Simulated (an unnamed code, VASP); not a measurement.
## One calculation of PtSeS3, two programs

File INCAR:

```
SYSTEM = PtSeS3
PREC = Accurate
ENCUT = 500
EDIFF = 1E-6
ISMEAR = 0
SIGMA = 0.1
LREAL = .False.
LASPH = .True.
NELM = 200
ALGO = Normal
ISIF = 2
LWAVE = .False.
LCHARG = .False.
ISPIN = 2
MAGMOM = 1 1 0 0 0 0 0 0 0 0
LORBIT = 11
LMAXMIX = 4
GGA = PE
NBANDS = 49
GGA_COMPAT = .False.
```

The input KPOINTS:

```
Automatic mesh
0
Gamma
  4 4 4
  0 0 0
```

Contents of POSCAR:

```
PtSeS3
1.0
    0.0000000000      4.7166180100      4.7166180100
    4.7166180100      0.0000000000      4.7166180100
    4.7166180100      4.7166180100      0.0000000000
Pt Se S
2 2 6
Direct
    0.5000000000      0.5000000000      0.5000000000
    0.0000000000      0.0000000000      0.0000000000
    0.7500000000      0.7500000000      0.7500000000
    0.2500000000      0.2500000000      0.2500000000
    0.7437000300      0.7437000300      0.2562999700
    0.2562999700      0.2562999700      0.7437000300
    0.2562999700      0.7437000300      0.7437000300
    0.7437000300      0.2562999700      0.2562999700
    0.7437000300      0.2562999700      0.7437000300
    0.2562999700      0.7437000300      0.2562999700
```

Input for the unnamed code:

```yaml
crystal:
  lattice:
    - [0.0, 4.71661801, 4.71661801]
    - [4.71661801, 0.0, 4.71661801]
    - [4.71661801, 4.71661801, 0.0]
  atoms:
    - { symbol: Pt, position: [0.5, 0.5, 0.5], spin: 1.0 }
    - { symbol: Pt, position: [0.0, 0.0, 0.0], spin: 1.0 }
    - { symbol: Se, position: [0.75, 0.75, 0.75] }
    - { symbol: Se, position: [0.25, 0.25, 0.25] }
    - { symbol: S, position: [0.74370003, 0.74370003, 0.25629997] }
    - { symbol: S, position: [0.25629997, 0.25629997, 0.74370003] }
    - { symbol: S, position: [0.25629997, 0.74370003, 0.74370003] }
    - { symbol: S, position: [0.74370003, 0.25629997, 0.25629997] }
    - { symbol: S, position: [0.74370003, 0.25629997, 0.74370003] }
    - { symbol: S, position: [0.25629997, 0.74370003, 0.25629997] }
basis:
  ecutwfc: 420
kpoints:
  mp_grid: { grid: [4, 4, 4] }
hamiltonian:
  xc: pbe
scf:
  occupations: { method: gaussian, width: 0.1 }
  lower_state_search: "off"
output:
  forces: true
  stress: true
  eigenvalues: true
  populations: true
magnetization:
  spin_polarized: true
```

Change from the starting cell: species swapped into the BaBiO3 type (Fm-3m, No. 225).

Alike in both runs: task single point; functional PBE; k mesh 4 × 4 × 4; occupations gaussian, width 0.1 eV; collinear spin.

|  | VASP | unnamed code |
| --- | --- | --- |
| version | VASP 6.6.1 | unnamed code |
| potentials or method | VASP PAW PBE potentials, release 64 (Pt, Se, S) | scalar-relativistic, plane waves, PAW |
| plane-wave cutoff (eV) | 500 | 420 |
| valence electrons in the cell | 68 | 104 |

VASP gave:

```
gap on the k mesh at the Fermi level (eV) : none
pressure (GPa)                            : -0.8
rms of the force components (eV/Å)        : 0.534
net moment per atom (μB)                  : 0.02
```

Task: What did the unnamed code give for the same quantities?

Result: gap on the k mesh at the Fermi level (eV): none; pressure (GPa): -0.6; rms of the force components (eV/Å): 0.543; net moment per atom (μB): 0.02.

Atom by atom the forces differ by 0.008 eV/Å (rms over components). A gap of «none» marks a metal or a gap that the smearing closes. The functional is the same, so the differences come from potentials, cutoffs and numerics. VASP's potentials hold 68 valence electrons a cell and the unnamed code's 104, so a difference there can come from the potentials and not from the codes.

Neither program's run includes spin-orbit coupling.

Run times:

|  | unnamed code | VASP |
| --- | --- | --- |
| wall time | 34 s | not given |
| run on | 1 thread | 1 core |
| processor | Arm Neoverse V1 | virtual AMD Turin |
| launch command | `dft run input.yaml --threads 1 --pin off --max-ram 2560MiB --backend cpu --events-out ev --progress --plain --runs-dir out` | `mpirun -np 1 vasp_std > vasp.out` |

Each time is that of a single run on a host shared with other jobs, which can slow it. A time includes anything else that the run computed. The unnamed code was a development build. These times show the scale of the cost.
